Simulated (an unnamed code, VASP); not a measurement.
**One calculation of AlN, two programs**

```xyz
4
Lattice="3.0886 0.0000 -0.3089 -1.5443 2.6748 0.1544 -0.4944 0.0000 4.7458" Properties=species:S:1:pos:R:3 pbc="T T T"
Al   -0.0008    1.7832    0.0072
Al    1.2964    0.8916    2.2257
N    -0.1896    1.7832    1.8199
N     1.1076    0.8916    4.0384
```

Change from the starting cell: engineering shear strain xz -0.2000, normal strain along z -0.0400.

Alike in both runs: task relaxation of the atoms; functional LDA; k mesh 9 × 9 × 6; occupations gaussian, width 0.05 eV; no spin polarisation.

|  | VASP | unnamed code |
| --- | --- | --- |
| version | VASP 6.6.1 | unnamed code |
| potentials or method | VASP PAW LDA potentials, release 64 (Al, N) | scalar-relativistic, plane waves, PAW |
| plane-wave cutoff (eV) | 520 | 520 |
| valence electrons in the cell | 16 | 16 |

```tsv
	VASP	unnamed code	unnamed code less VASP
gap on the k mesh at the Fermi level, each at its own relaxed structure (eV)	3.49	3.49	-0.001
```

The unnamed code warns that its potentials were made for another functional, while VASP's fit it. LDA's correlation is that of Perdew and Zunger in VASP and of Perdew and Wang (1992) in the unnamed code. The unnamed code's warnings: stress scf threshold loose.

Time and hardware:

- unnamed code: 36 s of wall time on 1 thread of an Intel Xeon Platinum 8259CL (Skylake/Cascade Lake), started by `dft run input.yaml --threads 1 --pin off --max-ram 2048MiB --backend cpu --events-out ev --progress --plain --runs-dir out`.

Each run was timed once on a host shared with other jobs, which can slow it. The unnamed code's time covers its whole relaxation, of 5 steps. The unnamed code was a development build. These times show the scale of the cost.
